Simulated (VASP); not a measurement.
# CsBr (Pm-3m) in VASP: settings compared

Aim: see how the results for CsBr move with the level of theory and the settings. Levels: LDA, PBEsol. Tasks: single point.

Program: VASP 6.6.1. These are calculated values, not measurements. Logs are shortened: lines on timing, memory, paths and dates and some standing lists are left out, and cuts for length are marked.

### Step 1. The cell of the first run

It takes space group Pm-3m (No. 221, cubic). Conventional cell: a = 4.237 Å, b = 4.237 Å, c = 4.237 Å, α = 90.00°, β = 90.00°, γ = 90.00°. Within 4.8 Å of Cs (site symmetry m-3m) lie 8 Br at 3.67 Å and 6 Cs at 4.24 Å. Within 4.8 Å of Br (site symmetry m-3m) lie 8 Cs at 3.67 Å and 6 Br at 4.24 Å.

### Step 2. Single point, LDA

Contents of INCAR:

```
ALGO = Normal ; EDIFF = 1E-6
ENCUT = 500 ; GGA = CA
GGA_COMPAT = False ; ISIF = 2
ISMEAR = -1 ; LASPH = True
LCHARG = False ; LREAL = False
LWAVE = False ; NBANDS = 15
NELM = 120 ; PREC = Accurate
SIGMA = 0.05
```

Contents of KPOINTS:

```
k-points
0
Gamma
  6 6 6
```

Contents of POSCAR:

```
CsBr
1.0
    4.2373194383      0.0000000000      0.0000000000
    0.0000000000      4.2373194383      0.0000000000
    0.0000000000      0.0000000000      4.2373194383
Cs Br
1 1
Direct
    0.0000000000      0.0000000000      0.0000000000
    0.5000000000      0.5000000000      0.5000000000
```

Potentials or basis: VASP PAW LDA potentials, release 64 (Cs_sv, Br).

Started as:

```console
$ cat potpaw_LDA.64/Cs_sv/POTCAR potpaw_LDA.64/Br/POTCAR > POTCAR
$ mpirun -np 1 vasp_std > vasp.out
```

OUTCAR:

```text
EDIFF = 1E-6
   ENCUT = 500
   GGA = CA
   ISIF = 2
   ISMEAR = -1
   LASPH = True
   LREAL = False
   NELM = 120
   PREC = Accurate

 ion  position               nearest neighbor table
   1  0.000  0.000  0.000-
   2  0.500  0.500  0.500-

  LATTYP: Found a simple cubic cell.
 ALAT       =     4.2373194383

  Lattice vectors:

 A1 = (   4.2373194383,   0.0000000000,   0.0000000000)
 A2 = (   0.0000000000,   4.2373194383,   0.0000000000)
 A3 = (   0.0000000000,   0.0000000000,   4.2373194383)

Analysis of symmetry for initial positions (statically):
=====================================================================
 Subroutine PRICEL returns:
 Original cell was already a primitive cell.

 Routine SETGRP: Setting up the symmetry group for a
 simple cubic supercell.

 Subroutine GETGRP returns: Found 48 space group operations
 (whereof 48 operations were pure point group operations)
 out of a pool of 48 trial point group operations.

The static configuration has the point symmetry O_h .

Analysis of symmetry for dynamics (positions and initial velocities):
=====================================================================
 Subroutine PRICEL returns:
 Original cell was already a primitive cell.

 Routine SETGRP: Setting up the symmetry group for a
 simple cubic supercell.

 Subroutine GETGRP returns: Found 48 space group operations
 (whereof 48 operations were pure point group operations)
 out of a pool of 48 trial point group operations.

The dynamic configuration has the point symmetry O_h .

 Subroutine INISYM returns: Found 48 space group operations
 (whereof 48 operations are pure point group operations),
 and found     1 'primitive' translations

----------------------------------------------------------------------------------------

                                     Primitive cell

  volume of cell :      76.0805

  direct lattice vectors                    reciprocal lattice vectors
     4.237319438  0.000000000  0.000000000     0.235998257  0.000000000  0.000000000
     0.000000000  4.237319438  0.000000000     0.000000000  0.235998257  0.000000000
     0.000000000  0.000000000  4.237319438     0.000000000  0.000000000  0.235998257

  length of vectors
     4.237319438  4.237319438  4.237319438     0.235998257  0.235998257  0.235998257

  position of ions in fractional coordinates (direct lattice)
     0.000000000  0.000000000  0.000000000
     0.500000000  0.500000000  0.500000000

  ion indices of the primitive-cell ions
   primitive index   ion index
                 1           1
                 2           2

----------------------------------------------------------------------------------------

 KPOINTS: k-points

Automatic generation of k-mesh.
 Grid dimensions read from file:
 generate k-points for:    6    6    6

 Generating k-lattice:

  Cartesian coordinates                     Fractional coordinates (reciprocal lattice)
     0.039333043  0.000000000  0.000000000     0.166666667  0.000000000  0.000000000
     0.000000000  0.039333043  0.000000000     0.000000000  0.166666667  0.000000000
     0.000000000  0.000000000  0.039333043     0.000000000  0.000000000  0.166666667

  Length of vectors
     0.039333043  0.039333043  0.039333043

  Shift w.r.t. Gamma in fractional coordinates (k-lattice)
     0.000000000  0.000000000  0.000000000

 Subroutine IBZKPT returns following result:
 ===========================================

 Found     20 irreducible k-points:

 Following reciprocal coordinates:
            Coordinates               Weight
  0.000000  0.000000  0.000000      1.000000
  0.166667  0.000000  0.000000      6.000000
  0.333333  0.000000  0.000000      6.000000
  0.500000  0.000000  0.000000      3.000000
  0.166667  0.166667  0.000000     12.000000
  0.333333  0.166667  0.000000     24.000000
[... 12 lines left out ...]
  0.500000  0.500000  0.333333      6.000000
  0.500000  0.500000  0.500000      1.000000
   k-points           NKPTS =     20   k-points in BZ     NKDIM =     20   number of bands    NBANDS=     15
   number of dos      NEDOS =    301   number of ions     NIONS =      2
   total plane-waves  NPLWV =  32768
   dimension x,y,z NGX =    32 NGY =   32 NGZ =   32
   dimension x,y,z NGXF=    64 NGYF=   64 NGZF=   64
   ions per type =               1   1
   NGX,Y,Z   is equivalent  to a cutoff of  12.55, 12.55, 12.55 a.u.
   NGXF,Y,Z  is equivalent  to a cutoff of  25.11, 25.11, 25.11 a.u.
 SYSTEM =  unknown system
   PREC   = accura    normal or accurate (medium, high low for compatibility)
   ISTART =      0    job   : 0-new  1-cont  2-samecut
   ICHARG =      2    charge: 1-file 2-atom 10-const
   ISPIN  =      1    spin polarized calculation?
   LNONCOLLINEAR =      F non collinear calculations
   LSORBIT =      F    spin-orbit coupling
   LASPH  =      T    aspherical Exc in radial PAW
   ENCUT  =  500.0 eV  36.75 Ry    6.06 a.u.   7.73  7.73  7.73*2*pi/ulx,y,z
   NELM   =    120;   NELMIN=  2; NELMDL= -5     # of ELM steps
   EDIFF  = 0.1E-05   stopping-criterion for ELM
   LREAL  =      F    real-space projection
   EDIFFG = 0.1E-04   stopping-criterion for IOM
   NSW    =      0    number of steps for IOM
   IBRION =     -1    ionic relax: 0-MD 1-quasi-New 2-CG
   NFREE  =      0    steps in history (QN), initial steepest desc. (CG)
   ISIF   =      2    stress and relaxation
   ISYM   =      2    0-nonsym 1-usesym 2-fastsym
   POTIM  = 0.5000    time-step for ionic-motion
   TEBEG  =    0.0;   TEEND  =   0.0 temperature during run
   PSTRESS=    0.0 pullay stress
   NELECT =      16.0000    total number of electrons
   NUPDOWN=      -1.0000    fix difference up-down
   EMIN   =  10.00;   EMAX   =-10.00  energy-range for DOS
   EFERMI =   0.00;   METHOD = LEGACY
   ISMEAR =    -1;   SIGMA  =   0.05  broadening in eV -4-tet -1-fermi 0-gaus
   EFERMI_NEDOS =   21; number of points for ismear=-14 and -15
   IALGO  =     38    algorithm
   IMIX   =      4    mixing-type and parameters
     AMIX     =   0.40;   BMIX     =  1.00
     AMIX_MAG =   1.60;   BMIX_MAG =  1.00
  volume/ion in A,a.u.               =      38.04       256.71
  Fermi-wavevector in a.u.,A,eV,Ry     =   0.973547  1.839737 12.895519  0.947794
  Thomas-Fermi vector in A             =   2.103935
   LORBIT       =      0    0 simple, 1 ext, 2 COOP (PROOUT), +10 PAW based schemes
   GGA     = CA    functional components
   LHFCALC =     F    Hartree Fock is set to
   AEXX    =    0.0000 exact exchange contribution
   IVDW    =     0    specifies the selected vdW correction
   LEPSILON=     F    determine dielectric tensor
   LRPA    =     F    only Hartree local field effects (RPA)
 non-spin polarized calculation
  energy-cutoff  :      500.00
  volume of cell :       76.08
 maximum number of plane-waves:      1956
 NGX is ok and might be reduce to    32
   NGX = 15   NGY = 15   NGZ = 15

 number of electron      15.9999996 magnetization

 Free energy of the ion-electron system (eV)
  ---------------------------------------------------
  ext. energy  EPLUGINS =         0.00000000
  ---------------------------------------------------
  free energy    TOTEN  =        -6.77531708 eV

  energy without entropy =       -6.77531708  energy(sigma->0) =       -6.77531708

 E-fermi :   0.8802     XC(G=0):  -8.5588

 val. band max:       -0.2162086781   @ k =   0.0000   0.0000   0.0000
 cond. band min:       4.0558289350   @ k =   0.0000   0.0000   0.0000
 fundamental gap:      4.2720376130
 Fermi energy:         0.8801857971

 k-point     1 :       0.0000    0.0000    0.0000
  band No.  band energies     occupation
      1     -19.9031      2.00000
      2     -12.6628      2.00000
      3      -6.4763      2.00000
      4      -6.4763      2.00000
      5      -6.4763      2.00000
      6      -0.2162      2.00000
      7      -0.2162      2.00000
      8      -0.2162      2.00000
      9       4.0558      0.00000
     10       4.4051      0.00000
     11       4.4051      0.00000
     12       8.9221      0.00000
     13       8.9221      0.00000
     14       8.9221      0.00000
     15      11.8759      0.00000

 k-point     2 :       0.1667    0.0000    0.0000
  band No.  band energies     occupation
      1     -19.8869      2.00000
      2     -12.6689      2.00000
      3      -6.5973      2.00000
      4      -6.4449      2.00000
      5      -6.4449      2.00000
      6      -0.6861      2.00000
      7      -0.2783      2.00000
      8      -0.2783      2.00000
      9       4.5908      0.00000
     10       4.7626      0.00000
     11       5.0630      0.00000
     12       8.7551      0.00000
     13       8.7551      0.00000
     14       9.0735      0.00000
     15      10.3751      0.00000

 k-point     3 :       0.3333    0.0000    0.0000
  band No.  band energies     occupation
      1     -19.8541      2.00000
      2     -12.6835      2.00000
      3      -6.8122      2.00000
      4      -6.3801      2.00000
      5      -6.3801      2.00000
      6      -1.4024      2.00000
      7      -0.4073      2.00000
      8      -0.4073      2.00000
      9       5.0861      0.00000
     10       6.1727      0.00000
     11       6.5466      0.00000
     12       8.6299      0.00000
     13       8.6299      0.00000
     14       8.6656      0.00000
     15       9.4505      0.00000
[... 271 lines left out ...]
 k-point    19 :       0.5000    0.5000    0.3333
  band No.  band energies     occupation
      1     -19.7439      2.00000
      2     -12.4861      2.00000
      3      -7.0002      2.00000
      4      -7.0002      2.00000
      5      -6.7848      2.00000
      6      -1.3683      2.00000
      7      -1.3683      2.00000
      8      -1.2789      2.00000
      9       7.3033      0.00000
     10       7.3272      0.00000
     11       7.5668      0.00000
     12       7.5668      0.00000
     13       9.5999      0.00000
     14       9.5999      0.00000
     15      11.3080      0.00000

 k-point    20 :       0.5000    0.5000    0.5000
  band No.  band energies     occupation
      1     -19.7309      2.00000
      2     -12.4634      2.00000
      3      -6.9399      2.00000
      4      -6.9399      2.00000
      5      -6.9399      2.00000
      6      -1.5461      2.00000
      7      -1.5461      2.00000
      8      -1.5461      2.00000
      9       8.1182      0.00000
     10       8.1182      0.00000
     11       8.1182      0.00000
     12       8.8657      0.00000
     13       8.8657      0.00000
     14       8.8657      0.00000
     15      11.3681      0.00000

------------------------ aborting loop because EDIFF is reached ----------------------------------------

  FORCE on cell =-STRESS in cart. coord.  units (eV):
  Direction    XX          YY          ZZ          XY          YZ          ZX
  --------------------------------------------------------------------------------------
  -------------------------------------------------------------------------------------
  Total       -0.5504533     -0.5504533     -0.5504533      0.0000000     -0.0000000      0.0000000
  in kB      -11.5919759    -11.5919759    -11.5919759      0.0000000     -0.0000000      0.0000000
  external PRESSURE =     -11.5919759 kB  Pullay stress =       0.0000000 kB

 VOLUME and BASIS-vectors are now :
 -----------------------------------------------------------------------------
  energy-cutoff  :      500.00
  volume of cell :       76.08
      direct lattice vectors                 reciprocal lattice vectors
     4.237319438  0.000000000  0.000000000     0.235998257  0.000000000  0.000000000
     0.000000000  4.237319438  0.000000000     0.000000000  0.235998257  0.000000000
     0.000000000  0.000000000  4.237319438     0.000000000  0.000000000  0.235998257

 POSITION                                       TOTAL-FORCE (eV/Angst)
 -----------------------------------------------------------------------------------
      0.00000      0.00000      0.00000         0.000000      0.000000      0.000000
      2.11866      2.11866      2.11866         0.000000      0.000000      0.000000
 -----------------------------------------------------------------------------------
    total drift:                                0.000000      0.000000     -0.000000

  FREE ENERGIE OF THE ION-ELECTRON SYSTEM (eV)
  ---------------------------------------------------
  free  energy   TOTEN  =        -6.7753170756 eV

  energy  without entropy=       -6.7753170756  energy(sigma->0) =       -6.77531708
```

Wall time 19 s (1 thread of Intel Xeon Platinum 8259CL at 2.50GHz (Skylake/Cascade Lake), shared host); peak memory 0.16 GiB.

Results:

- Free energy: -6.7753 eV
- Pressure: -1.2 GPa
- Band gap on the k mesh: 4.27 eV

Caveat: spin-orbit coupling is left out, which moves the levels of the heavy elements.

### Step 3. Single point, LDA

This run uses another cell than the first one, of 38.85 Å³/atom.

Contents of INCAR:

```
PREC     = Accurate       # precision mode
ENCUT    = 500            # plane-wave cutoff, eV
EDIFF    = 1E-6           # SCF threshold, eV
ISMEAR   = -1             # smearing method
SIGMA    = 0.05           # smearing width, eV
LREAL    = F              # projectors in reciprocal space
LASPH    = T              # aspherical terms in the spheres
NELM     = 120            # most SCF steps
ALGO     = Normal         # electronic algorithm
ISIF     = 2              # what is computed and relaxed
LWAVE    = F              # write WAVECAR
LCHARG   = F              # write CHGCAR
GGA      = CA             # functional
NBANDS   = 15             # bands
GGA_COMPAT= F
```

Contents of KPOINTS:

```
regular mesh
0
Gamma
  6 6 6
```

Contents of POSCAR:

```
CsBr
1.0
    4.2671606992      0.0000000000      0.0000000000
    0.0000000000      4.2671606992      0.0000000000
    0.0000000000      0.0000000000      4.2671606992
Cs Br
1 1
Direct
    0.0000000000      0.0000000000      0.0000000000
    0.5000000000      0.5000000000      0.5000000000
```

Potentials or basis: VASP PAW LDA potentials, release 64 (Cs_sv, Br).

Started as:

```console
$ cat potpaw_LDA.64/Cs_sv/POTCAR potpaw_LDA.64/Br/POTCAR > POTCAR
$ mpirun -np 1 vasp_std > vasp.out
```

Run time: 20 s. Hardware: 1 thread of Intel Xeon Platinum 8259CL at 2.50GHz (Skylake/Cascade Lake), shared host; peak memory 0.16 GiB.

Results (log left out):

```yaml
Free_energy: -6.7623 eV
Pressure: -1.5 GPa
Band_gap_on_the_k_mesh: 4.19 eV
```

Levels at points of the mesh, in eV from the valence-band top:
```csv
k point,band 5,band 6,band 7,band 8,band 9,band 10,band 11,band 12
"(0.00, 0.00, 0.00)",-6.29,0.00,0.00,0.00,4.19,4.65,4.65,9.08
"(0.50, 0.00, 0.00)",-6.17,-1.43,-0.24,-0.24,5.69,7.13,7.55,8.08
"(0.50, 0.50, 0.00)",-6.10,-0.59,-0.59,-0.01,4.99,5.27,7.08,7.08
"(0.50, 0.50, 0.50)",-6.73,-1.27,-1.27,-1.27,8.24,8.24,8.24,8.98
```

Caveat: spin-orbit coupling is left out, which moves the levels of the heavy elements.

(Part 1 of 2 ends here.)
